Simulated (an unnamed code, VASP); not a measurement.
Two plane-wave programs on SiF

```xyz
4
Lattice="3.9393 0.0000 0.0000 -1.9696 3.4115 0.0000 0.0000 0.0000 32.0000" Properties=species:S:1:pos:R:3 pbc="T T T"
Si    0.0000    2.2744   16.3539
Si    1.9696    1.1372   15.6461
F     0.0000    2.2744   17.9805
F     1.9696    1.1372   14.0195
```

Alike in both runs: task single point; functional HSE06; dispersion D3(BJ); k mesh 6 × 6 × 1; occupations gaussian, width 0.02 eV; no spin polarisation.

|  | VASP | unnamed code |
| --- | --- | --- |
| version | VASP 6.6.1 | unnamed code |
| potentials or method | VASP PAW PBE potentials, release 64 (Si, F), cutoff 520 eV | scalar-relativistic, plane waves, PAW |
| valence electrons in the cell | 22 | 22 |

VASP gave:

| Quantity | Value |
| --- | --- |
| gap on the k mesh at the Fermi level (eV) | 1.56 |
| least direct gap on the mesh (eV) | 1.56 |
| rms of the force components (eV/Å) | 0.219 |

Question: Estimate the unnamed code's values.

Answer: gap on the k mesh at the Fermi level (eV): 1.55; least direct gap on the mesh (eV): 1.55; rms of the force components (eV/Å): 0.338.

Atom by atom the forces differ by 0.121 eV/Å (rms over components). The unnamed code's warnings: stress exchange threshold loose, stress scf threshold loose.

Time and hardware:

|  | VASP | unnamed code |
| --- | --- | --- |
| wall time | not given | 18 min |
| run on | 1 core | 1 thread |
| processor | Intel Xeon 8259CL | Intel Xeon at 2.7 GHz |
| launch command | `mpirun -np 1 vasp_std > vasp.out` | `dft run input.yaml --threads 1 --pin off --max-ram 2560MiB --backend cpu --events-out ev --progress --plain --runs-dir out` |

Each run was timed once on a shared host, so it is rough. A time includes anything else that the run computed. The unnamed code was a development build. These times show the scale of the cost.
